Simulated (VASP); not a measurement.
# Mg3PN (Pm-3m) in VASP: a series of runs, part 3 of 3

VASP 6.6.1. Earlier steps stand in the parts before.

## Step 7: Single point, PBE

This run uses another cell than the first one, of 14.64 Å³/atom.

INCAR

```
PREC = Accurate
ENCUT = 520
EDIFF = 1E-7
ISMEAR = -1
SIGMA = 0.02
LREAL = F
LASPH = T
NELM = 80
ALGO = Normal
ISIF = 2
LWAVE = F
LCHARG = F
GGA = PE
NBANDS = 16
```

KPOINTS

```
regular mesh
0
Gamma
  6 6 6
```

POSCAR

```
Mg3PN
1.0
    4.1829738397      0.0000000000      0.0000000000
    0.0000000000      4.1829738397      0.0000000000
    0.0000000000      0.0000000000      4.1829738397
P N Mg
1 1 3
Direct
    0.0000000000      0.0000000000      0.0000000000
    0.5000000000      0.5000000000      0.5000000000
    0.5000000000      0.5000000000      0.0000000000
    0.5000000000      0.0000000000      0.5000000000
    0.0000000000      0.5000000000      0.5000000000
```

Potentials or basis: VASP PAW PBE potentials, release 64 (P, N, Mg).

Command:

```
$ cat potpaw_PBE.64/P/POTCAR potpaw_PBE.64/N/POTCAR potpaw_PBE.64/Mg/POTCAR > POTCAR
$ mpirun -np 1 vasp_std > vasp.out
```

OUTCAR:

```text
PREC = Accurate
   ENCUT = 520
   EDIFF = 1E-7
   ISMEAR = -1
   LREAL = F
   LASPH = T
   NELM = 80
   ISIF = 2
   GGA = PE

 ion  position               nearest neighbor table
   1  0.000  0.000  0.000-   3 2.96   4 2.96   5 2.96   4 2.96   5 2.96   3 2.96   5 2.96   5 2.96
                             3 2.96   4 2.96   4 2.96   3 2.96
   2  0.500  0.500  0.500-   3 2.09   4 2.09   5 2.09   3 2.09   4 2.09   5 2.09
   3  0.500  0.500  0.000-   2 2.09   2 2.09   4 2.96   5 2.96   1 2.96   4 2.96   5 2.96   1 2.96
                             4 2.96   4 2.96   1 2.96   5 2.96   5 2.96   1 2.96
   4  0.500  0.000  0.500-   2 2.09   2 2.09   3 2.96   5 2.96   1 2.96   3 2.96   1 2.96   3 2.96
                             5 2.96   3 2.96   1 2.96   5 2.96   1 2.96   5 2.96
   5  0.000  0.500  0.500-   2 2.09   2 2.09   3 2.96   4 2.96   1 2.96   3 2.96   1 2.96   4 2.96
                             1 2.96   1 2.96   3 2.96   4 2.96   3 2.96   4 2.96

  LATTYP: Found a simple cubic cell.
 ALAT       =     4.1829738397

  Lattice vectors:

 A1 = (   4.1829738397,   0.0000000000,   0.0000000000)
 A2 = (   0.0000000000,   4.1829738397,   0.0000000000)
 A3 = (   0.0000000000,   0.0000000000,   4.1829738397)

Analysis of symmetry for initial positions (statically):
=====================================================================
 Subroutine PRICEL returns:
 Original cell was already a primitive cell.

 Routine SETGRP: Setting up the symmetry group for a
 simple cubic supercell.

 Subroutine GETGRP returns: Found 48 space group operations
 (whereof 48 operations were pure point group operations)
 out of a pool of 48 trial point group operations.

The static configuration has the point symmetry O_h .

Analysis of symmetry for dynamics (positions and initial velocities):
=====================================================================
 Subroutine PRICEL returns:
 Original cell was already a primitive cell.

 Routine SETGRP: Setting up the symmetry group for a
 simple cubic supercell.

 Subroutine GETGRP returns: Found 48 space group operations
 (whereof 48 operations were pure point group operations)
 out of a pool of 48 trial point group operations.

The dynamic configuration has the point symmetry O_h .

 Subroutine INISYM returns: Found 48 space group operations
 (whereof 48 operations are pure point group operations),
 and found     1 'primitive' translations

----------------------------------------------------------------------------------------

                                     Primitive cell

  volume of cell :      73.1906

  direct lattice vectors                    reciprocal lattice vectors
     4.182973840  0.000000000  0.000000000     0.239064369  0.000000000  0.000000000
     0.000000000  4.182973840  0.000000000     0.000000000  0.239064369  0.000000000
     0.000000000  0.000000000  4.182973840     0.000000000  0.000000000  0.239064369

  length of vectors
     4.182973840  4.182973840  4.182973840     0.239064369  0.239064369  0.239064369

  position of ions in fractional coordinates (direct lattice)
     0.000000000  0.000000000  0.000000000
     0.500000000  0.500000000  0.500000000
     0.500000000  0.500000000  0.000000000
     0.500000000  0.000000000  0.500000000
[... 39 lines left out ...]
  0.166667  0.000000  0.000000      6.000000
  0.333333  0.000000  0.000000      6.000000
  0.500000  0.000000  0.000000      3.000000
  0.166667  0.166667  0.000000     12.000000
  0.333333  0.166667  0.000000     24.000000
[... 12 lines left out ...]
  0.500000  0.500000  0.333333      6.000000
  0.500000  0.500000  0.500000      1.000000
   k-points           NKPTS =     20   k-points in BZ     NKDIM =     20   number of bands    NBANDS=     16
   number of dos      NEDOS =    301   number of ions     NIONS =      5
   total plane-waves  NPLWV =  32768
   dimension x,y,z NGX =    32 NGY =   32 NGZ =   32
   dimension x,y,z NGXF=    64 NGYF=   64 NGZF=   64
   ions per type =               1   1   3
   NGX,Y,Z   is equivalent  to a cutoff of  12.72, 12.72, 12.72 a.u.
   NGXF,Y,Z  is equivalent  to a cutoff of  25.44, 25.44, 25.44 a.u.
 SYSTEM =  unknown system
   PREC   = accura    normal or accurate (medium, high low for compatibility)
   ISTART =      0    job   : 0-new  1-cont  2-samecut
   ICHARG =      2    charge: 1-file 2-atom 10-const
   ISPIN  =      1    spin polarized calculation?
   LNONCOLLINEAR =      F non collinear calculations
   LSORBIT =      F    spin-orbit coupling
   LASPH  =      T    aspherical Exc in radial PAW
   ENCUT  =  520.0 eV  38.22 Ry    6.18 a.u.   7.78  7.78  7.78*2*pi/ulx,y,z
   NELM   =     80;   NELMIN=  2; NELMDL= -5     # of ELM steps
   EDIFF  = 0.1E-06   stopping-criterion for ELM
   LREAL  =      F    real-space projection
   EDIFFG = 0.1E-05   stopping-criterion for IOM
   NSW    =      0    number of steps for IOM
   IBRION =     -1    ionic relax: 0-MD 1-quasi-New 2-CG
   NFREE  =      0    steps in history (QN), initial steepest desc. (CG)
   ISIF   =      2    stress and relaxation
   ISYM   =      2    0-nonsym 1-usesym 2-fastsym
   POTIM  = 0.5000    time-step for ionic-motion
   TEBEG  =    0.0;   TEEND  =   0.0 temperature during run
   PSTRESS=    0.0 pullay stress
   NELECT =      16.0000    total number of electrons
   NUPDOWN=      -1.0000    fix difference up-down
   EMIN   =  10.00;   EMAX   =-10.00  energy-range for DOS
   EFERMI =   0.00;   METHOD = LEGACY
   ISMEAR =    -1;   SIGMA  =   0.02  broadening in eV -4-tet -1-fermi 0-gaus
   EFERMI_NEDOS =   21; number of points for ismear=-14 and -15
   IALGO  =     38    algorithm
   IMIX   =      4    mixing-type and parameters
     AMIX     =   0.40;   BMIX     =  1.00
     AMIX_MAG =   1.60;   BMIX_MAG =  1.00
  volume/ion in A,a.u.               =      14.64        98.78
  Fermi-wavevector in a.u.,A,eV,Ry     =   0.986195  1.863639 13.232775  0.972582
  Thomas-Fermi vector in A             =   2.117558
   LORBIT       =      0    0 simple, 1 ext, 2 COOP (PROOUT), +10 PAW based schemes
   GGA     = PE    functional components
   LHFCALC =     F    Hartree Fock is set to
   AEXX    =    0.0000 exact exchange contribution
   IVDW    =     0    specifies the selected vdW correction
   LEPSILON=     F    determine dielectric tensor
   LRPA    =     F    only Hartree local field effects (RPA)
 non-spin polarized calculation
  energy-cutoff  :      520.00
  volume of cell :       73.19
 maximum number of plane-waves:      1984
 NGX is ok and might be reduce to    32

 number of electron      16.0000000 magnetization

 Free energy of the ion-electron system (eV)
  ---------------------------------------------------
  ext. energy  EPLUGINS =         0.00000000
  ---------------------------------------------------
  free energy    TOTEN  =       -21.92439087 eV

  energy without entropy =      -21.92439087  energy(sigma->0) =      -21.92439087

 E-fermi :   4.8977     XC(G=0):  -9.9448

 val. band max:        4.4433560865   @ k =   0.0000   0.0000   0.0000
 cond. band min:       6.1972834227   @ k =   0.5000   0.5000   0.0000
 fundamental gap:      1.7539273362
 Fermi energy:         4.8976731368

 k-point     1 :       0.0000    0.0000    0.0000
  band No.  band energies     occupation
      1      -9.3553      2.00000
      2      -5.0601      2.00000
      3       1.0447      2.00000
      4       1.0447      2.00000
      5       1.0447      2.00000
      6       4.4434      2.00000
[... 357 lines left out ...]
      3       0.5623      2.00000
      4       0.5623      2.00000
      5       0.5623      2.00000
      6       1.2869      2.00000
[... 8 lines left out ...]
     15      12.7846      0.00000
     16      16.1545      0.00000

------------------------ aborting loop because EDIFF is reached ----------------------------------------

  FORCE on cell =-STRESS in cart. coord.  units (eV):
  Direction    XX          YY          ZZ          XY          YZ          ZX
  --------------------------------------------------------------------------------------
  -------------------------------------------------------------------------------------
  Total       -0.1330549     -0.1330549     -0.1330549      0.0000000     -0.0000000     -0.0000000
  in kB       -2.9126355     -2.9126355     -2.9126355      0.0000000     -0.0000000     -0.0000000
  external PRESSURE =      -2.9126355 kB  Pullay stress =       0.0000000 kB

 VOLUME and BASIS-vectors are now :
 -----------------------------------------------------------------------------
  energy-cutoff  :      520.00
  volume of cell :       73.19
      direct lattice vectors                 reciprocal lattice vectors
     4.182973840  0.000000000  0.000000000     0.239064369  0.000000000  0.000000000
     0.000000000  4.182973840  0.000000000     0.000000000  0.239064369  0.000000000
     0.000000000  0.000000000  4.182973840     0.000000000  0.000000000  0.239064369

 POSITION                                       TOTAL-FORCE (eV/Angst)
 -----------------------------------------------------------------------------------
      0.00000      0.00000      0.00000         0.000000      0.000000      0.000000
      2.09149      2.09149      2.09149         0.000000      0.000000      0.000000
      2.09149      2.09149      0.00000         0.000000      0.000000      0.000000
      2.09149      0.00000      2.09149         0.000000      0.000000      0.000000
      0.00000      2.09149      2.09149         0.000000      0.000000      0.000000
 -----------------------------------------------------------------------------------
    total drift:                                0.000000      0.000000     -0.000000

  FREE ENERGIE OF THE ION-ELECTRON SYSTEM (eV)
  ---------------------------------------------------
  free  energy   TOTEN  =       -21.9243908710 eV

  energy  without entropy=      -21.9243908710  energy(sigma->0) =      -21.92439087
```

OSZICAR:

```text
N       E                     dE             d eps       ncg     rms          rms(c)
DAV:   1     0.424183994781E+02    0.42418E+02   -0.61223E+03   640   0.816E+02
DAV:   2    -0.209273753418E+02   -0.63346E+02   -0.56016E+02   888   0.143E+02
DAV:   3    -0.259474430952E+02   -0.50201E+01   -0.49926E+01   888   0.413E+01
DAV:   4    -0.259903081382E+02   -0.42865E-01   -0.42862E-01   792   0.438E+00
DAV:   5    -0.259906403867E+02   -0.33225E-03   -0.33224E-03   920   0.391E-01    0.104E+01
DAV:   6    -0.221106536952E+02    0.38800E+01   -0.13684E+01   768   0.239E+01    0.440E+00
DAV:   7    -0.219833242321E+02    0.12733E+00   -0.68442E-01   712   0.557E+00    0.271E+00
DAV:   8    -0.219345985818E+02    0.48726E-01   -0.27344E-01   808   0.330E+00    0.792E-01
DAV:   9    -0.219251110355E+02    0.94875E-02   -0.34894E-02   912   0.147E+00    0.330E-01
DAV:  10    -0.219248909243E+02    0.22011E-03   -0.10947E-02   904   0.812E-01    0.159E-01
DAV:  11    -0.219243608266E+02    0.53010E-03   -0.16771E-03   832   0.324E-01    0.705E-02
DAV:  12    -0.219243969580E+02   -0.36131E-04   -0.36592E-04   760   0.121E-01    0.245E-02
DAV:  13    -0.219243907527E+02    0.62054E-05   -0.18726E-05   824   0.306E-02    0.793E-03
DAV:  14    -0.219243910079E+02   -0.25523E-06   -0.13046E-06   816   0.828E-03    0.454E-03
DAV:  15    -0.219243909154E+02    0.92489E-07   -0.11013E-06   816   0.664E-03    0.129E-03
DAV:  16    -0.219243908710E+02    0.44373E-07   -0.61557E-08   496   0.180E-03
   1 F= -.21924391E+02 E0= -.21924391E+02  d E =-.179687E-11
```

Wall time 13 s (1 thread of Intel Xeon 8481C, shared host); peak memory 0.18 GiB.

Results:

| Property | Result |
| --- | --- |
| Free energy | -21.9244 eV |
| Pressure | -0.3 GPa |
| Band gap on the k mesh | 1.75 eV (least direct gap 1.76 eV) |

## Step 8: Overview

| task | level | potentials or basis | cell | cutoff (eV) | smearing | gap on the mesh (eV) | pressure (GPa) |
| --- | --- | --- | --- | --- | --- | --- | --- |
| single point | PBE | VASP PAW PBE potentials, release 64 (P, N, Mg) | a = 4.152 Å, 5 atoms | 520 | fermi-dirac 0.02 eV | 1.76 | 1.9 |
| single point | PBEsol | VASP PAW PBE potentials, release 64 (P, N, Mg) | a = 4.152 Å, 5 atoms | 520 | fermi-dirac 0.02 eV | 1.70 | -0.1 |
| single point | r2SCAN | VASP PAW PBE potentials, release 64 (P, N, Mg) | a = 4.152 Å, 5 atoms | 520 | gaussian 0.01 eV | 2.19 | -0.5 |
| relaxation of cell and atoms | PBE | VASP PAW PBE potentials, release 64 (P, N, Mg) | relaxed from a = 4.077 Å, 5 atoms | 600 | fermi-dirac 0.02 eV | 1.76 | 0.0 |
| single point | LDA | VASP PAW LDA potentials, release 64 (P, N, Mg) | a = 4.106 Å, 5 atoms | 520 | fermi-dirac 0.02 eV | 1.67 | -0.6 |
| single point | PBE | VASP PAW PBE potentials, release 64 (P, N, Mg) | a = 4.183 Å, 5 atoms | 520 | fermi-dirac 0.02 eV | 1.75 | -0.3 |

Alike in all rows: no spin polarisation; k mesh 6 × 6 × 6.

Caveats: the PAW data sets were made with another functional, which shifts forces and pressure a little (at least some runs).

Total energies depend on the potentials used, so only differences within one code and one set of settings carry meaning.
